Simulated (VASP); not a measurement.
# CoSi2 (Fm-3m) in VASP: further runs, part 2 of 2

VASP 6.6.1. Earlier steps stand in the parts before.

## (4) Single point, r2SCAN, collinear spin, ferromagnetic start

Contents of POSCAR:

```
CoSi2
1.0
    0.0000000000      2.6780000000      2.6780000000
    2.6780000000      0.0000000000      2.6780000000
    2.6780000000      2.6780000000      0.0000000000
Co Si
1 2
Direct
    0.0000000000      0.0000000000      0.0000000000
    0.2500000000      0.2500000000      0.2500000000
    0.7500000000      0.7500000000      0.7500000000
```

Contents of INCAR.step1:

```
SYSTEM = CoSi2
PREC = Accurate ; ENCUT = 660
ISMEAR = 1 ; SIGMA = 0.1
LREAL = .FALSE. ; LASPH = .TRUE.
NELM = 200 ; ISPIN = 2
MAGMOM = 1.8 0 0 ; LMAXMIX = 4
NBANDS = 20 ; GGA = PE
ALGO = Normal ; EDIFF = 1E-5
LWAVE = .TRUE. ; LCHARG = .FALSE.
GGA_COMPAT = .FALSE.
```

Contents of INCAR.step2:

```
SYSTEM = CoSi2
PREC = Accurate ; ENCUT = 660
EDIFF = 1E-6 ; ISMEAR = 1
SIGMA = 0.1 ; LREAL = .FALSE.
LASPH = .TRUE. ; NELM = 200
ALGO = Normal ; ISIF = 2
LWAVE = .FALSE. ; LCHARG = .FALSE.
ISPIN = 2 ; MAGMOM = 1.8 0 0
LORBIT = 11 ; LMAXMIX = 4
METAGGA = R2SCAN ; LMIXTAU = .TRUE.
NBANDS = 20 ; ISTART = 1
GGA_COMPAT = .FALSE.
```

Contents of KPOINTS:

```
regular mesh
0
G
  3 3 3
  0 0 0
```

Potentials or basis: VASP PAW PBE potentials, release 64 (Co, Si).

On the command line:

```bash
$ cat potpaw_PBE.64/Co/POTCAR potpaw_PBE.64/Si/POTCAR > POTCAR
$ cp INCAR.step1 INCAR
$ mpirun -np 1 vasp_std > vasp.out
$ cp INCAR.step2 INCAR
$ mpirun -np 1 vasp_std > vasp.out
```

OUTCAR:

```text
SYSTEM = CoSi2
   PREC = Accurate
   ENCUT = 660
   EDIFF = 1E-6
   ISMEAR = 1
   LREAL = .FALSE.
   LASPH = .TRUE.
   NELM = 200
   ISIF = 2
   ISPIN = 2
   LORBIT = 11
   METAGGA = R2SCAN
   ISTART = 1

 ion  position               nearest neighbor table
   1  0.000  0.000  0.000-   3 2.32   2 2.32   3 2.32   2 2.32   3 2.32   3 2.32   2 2.32   2 2.32

   2  0.250  0.250  0.250-   1 2.32   1 2.32   1 2.32   1 2.32   3 2.68   3 2.68   3 2.68   3 2.68
                             3 2.68   3 2.68
   3  0.750  0.750  0.750-   1 2.32   1 2.32   1 2.32   1 2.32   2 2.68   2 2.68   2 2.68   2 2.68
                             2 2.68   2 2.68

  LATTYP: Found a face centered cubic cell.
 ALAT       =     5.3560000000

  Lattice vectors:

 A1 = (   0.0000000000,   2.6780000000,   2.6780000000)
 A2 = (   2.6780000000,   0.0000000000,   2.6780000000)
 A3 = (   2.6780000000,   2.6780000000,   0.0000000000)

Analysis of symmetry for initial positions (statically):
=====================================================================
 Subroutine PRICEL returns:
 Original cell was already a primitive cell.

 Routine SETGRP: Setting up the symmetry group for a
 face centered cubic supercell.

 Subroutine GETGRP returns: Found 48 space group operations
 (whereof 48 operations were pure point group operations)
 out of a pool of 48 trial point group operations.

The static configuration has the point symmetry O_h .

Analysis of symmetry for dynamics (positions and initial velocities):
=====================================================================
 Subroutine PRICEL returns:
 Original cell was already a primitive cell.

 Routine SETGRP: Setting up the symmetry group for a
 face centered cubic supercell.

 Subroutine GETGRP returns: Found 48 space group operations
 (whereof 48 operations were pure point group operations)
 out of a pool of 48 trial point group operations.
[... 138 lines left out ...]
  ext. energy  EPLUGINS =         0.00000000
  ---------------------------------------------------
  free energy    TOTEN  =       -31.82449362 eV

  energy without entropy =      -31.81882099  energy(sigma->0) =      -31.82260275

 E-fermi :  10.3800     XC(G=0): -12.5402

 val. band max:       10.3558970948   @ k =   0.3333   0.0000   0.0000
 cond. band min:      10.5730131392   @ k =   0.3333   0.0000   0.0000
 fundamental gap:      0.2171160444
 Fermi energy:        10.3799864078

 spin component 1

 k-point     1 :       0.0000    0.0000    0.0000
  band No.  band energies     occupation
      1      -3.8794      1.00000
      2       5.6584      1.00000
      3       5.6584      1.00000
      4       5.6584      1.00000
      5       7.9405      1.00000
      6       7.9405      1.00000
[... 68 lines left out ...]
      6       7.4406      1.00000
[... 12 lines left out ...]
     19      26.8658      0.00000
     20      27.8060      0.00000
 Fermi energy:        10.3799864078

 spin component 2

 k-point     1 :       0.0000    0.0000    0.0000
  band No.  band energies     occupation
      1      -3.6924      1.00000
      2       5.8458      1.00000
      3       5.8458      1.00000
      4       5.8458      1.00000
      5       8.0287      1.00000
      6       8.0287      1.00000
[... 81 lines left out ...]
     19      27.0591      0.00000
     20      27.9743      0.00000

------------------------ aborting loop because EDIFF is reached ----------------------------------------

  FORCE on cell =-STRESS in cart. coord.  units (eV):
  Direction    XX          YY          ZZ          XY          YZ          ZX
  --------------------------------------------------------------------------------------
  -------------------------------------------------------------------------------------
  Total       -1.1348468     -1.1348468     -1.1348468      0.0000000      0.0000000      0.0000000
  in kB      -47.3354046    -47.3354046    -47.3354046      0.0000000      0.0000000      0.0000000
  external PRESSURE =     -47.3354046 kB  Pullay stress =       0.0000000 kB

 VOLUME and BASIS-vectors are now :
 -----------------------------------------------------------------------------
  energy-cutoff  :      660.00
  volume of cell :       38.41
      direct lattice vectors                 reciprocal lattice vectors
     0.000000000  2.678000000  2.678000000    -0.186706497  0.186706497  0.186706497
     2.678000000  0.000000000  2.678000000     0.186706497 -0.186706497  0.186706497
     2.678000000  2.678000000  0.000000000     0.186706497  0.186706497 -0.186706497

 POSITION                                       TOTAL-FORCE (eV/Angst)
 -----------------------------------------------------------------------------------
      0.00000      0.00000      0.00000        -0.000000     -0.000000     -0.000000
      1.33900      1.33900      1.33900         0.000000      0.000000      0.000000
      4.01700      4.01700      4.01700        -0.000000     -0.000000     -0.000000
 -----------------------------------------------------------------------------------
    total drift:                                0.000000     -0.000000      0.000000

  FREE ENERGIE OF THE ION-ELECTRON SYSTEM (eV)
  ---------------------------------------------------
  free  energy   TOTEN  =       -31.8244936238 eV

  energy  without entropy=      -31.8188209895  energy(sigma->0) =      -31.82260275

 total charge

# of ion       s       p       d       tot
------------------------------------------
    1        0.565   0.765   7.595   8.925
    2        0.700   0.890   0.000   1.590
    3        0.700   0.890   0.000   1.590
--------------------------------------------------
tot          1.965   2.545   7.595  12.106

 magnetization (x)

# of ion       s       p       d       tot
------------------------------------------
    1        0.002   0.084   0.061   0.147
    2        0.001   0.049   0.000   0.049
    3        0.001   0.049   0.000   0.049
--------------------------------------------------
tot          0.004   0.181   0.061   0.246
```

Wall time 45 s (1 thread of Intel Xeon 8481C, shared host); peak memory 0.22 GiB.

Results:

```
Free energy                                           : -31.8245 eV
Pressure                                              : -4.7 GPa
Net moment                                            : 0.42 μB per cell
Site moments                                          : Co +0.15; Si +0.05 μB
Valence electrons inside the program's atomic spheres : Co 8.93; Si 1.59
```

Caveat: the k points lie up to 0.68 Å⁻¹ apart; the PAW data sets were made with another functional, which shifts forces and pressure a little.
